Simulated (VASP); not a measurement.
The system is AgSn2SeI3.

```
Ag Sn Se I
1.0
     3.94557    2.27797    4.69574
    -3.94557    2.27797    4.69574
     0.00000   -4.55595    4.69574
Ag Sn Se I
1 2 1 3
Cartesian
  0.0000 0.0000 13.0297
  0.0000 0.0000 2.2875
  0.0000 0.0000 5.9343
  0.0000 0.0000 8.3976
  2.2037 -1.2723 9.7699
  0.0000 2.5446 9.7699
  -2.2037 -1.2723 9.7699
```

The cell was generated, and may not be a known phase.

* Program: VASP 6.6.1
* Task: relaxation of cell and atoms
* Functional: PBE
* Potentials or basis: VASP PAW PBE potentials, release 64 (Ag, Sn_d, Se, I)
* Cutoff: 500 eV
* k mesh: 2 × 2 × 2
* Occupations: gaussian, width 0.15 eV
* Spin: no spin polarisation

At the start: pressure 10.5 GPa; volume 36.18 Å³/atom.

Where does the relaxation end?

Over 33 steps the energy falls by 509.5 meV/atom and the volume is 53.69 Å³/atom (+48.4 %); space group R3m (No. 160, to 0.1 Å) before and after.

Step by step:
```
step  energy change (eV)  largest force (eV/Å)  pressure (GPa)  volume (Å³)
   1              0.0000                4.7351           10.46       253.23
   2             -2.3851                2.4067           -2.03       349.97
   3             -2.6562                2.4193           -0.21       315.56
   4             -2.9856                1.6449            0.96       319.03
   5             -2.9889                1.2980            0.82       318.75
   6             -3.1610                0.7096            0.37       330.08
   7             -3.2712                0.5467           -0.11       350.45
   8             -3.2881                0.5587            0.30       352.78
   9             -3.2886                0.4459            0.23       352.45
  10             -3.3104                0.4424            0.17       356.45
  11             -3.3619                0.4129            0.00       368.64
  12             -3.4106                0.2750           -0.18       393.82
  13             -3.4127                0.2365           -0.20       399.12
  14             -3.4173                0.4293            0.28       396.87
  15             -3.4207                0.2224            0.09       397.74
  16             -3.4310                0.2142            0.08       398.26
  17             -3.4328                0.2669            0.08       398.59
  18             -3.4467                0.1962            0.01       400.78
  19             -3.4616                0.1605           -0.13       406.22
  20             -3.4726                0.1616           -0.06       403.44
  21             -3.4899                0.2747            0.18       395.80
  22             -3.4914                0.4326            0.31       392.14
  23             -3.4943                0.4366            0.28       391.81
  24             -3.5020                0.4525            0.23       390.79
  25             -3.5125                0.4892            0.12       388.65
  26             -3.5158                0.6014           -0.05       383.98
  27             -3.5274                0.5237           -0.09       382.07
  28             -3.5408                0.4064           -0.13       377.26
  29             -3.5480                0.3799           -0.05       376.56
  30             -3.5538                0.3272            0.11       375.22
  31             -3.5607                0.2227            0.03       375.42
  32             -3.5661                0.0963           -0.12       375.84
  33             -3.5662                0.0799           -0.11       375.81
```

Final structure:
```
Ag Sn Se I
1.0
     4.29856    2.48178    5.87126
    -4.29856    2.48178    5.87126
     0.00000   -4.96355    5.87126
Ag Sn Se I
1 2 1 3
Cartesian
  0.0000 0.0000 17.0638
  0.0000 0.0000 2.4642
  0.0000 0.0000 7.0920
  0.0000 0.0000 9.4781
  2.1541 -1.2436 12.5401
  0.0000 2.4873 12.5401
  -2.1541 -1.2436 12.5401
```

Caveat: the k points lie up to 0.46 Å⁻¹ apart in the final cell; the volume moved by over 15 % at a fixed basis, so the end points are rough; the relaxation stopped at a loose force limit of 0.08 eV/Å, so its end isn't a converged minimum.

Time and hardware: the PBE cell relaxation behind this (7 atoms in its input) needed 13 min on 4 MPI ranks of AMD EPYC 7R43 (Zen 3). Launch command: `mpirun -np 4 vasp_std > vasp.out`. The host was shared, so the time is rough.
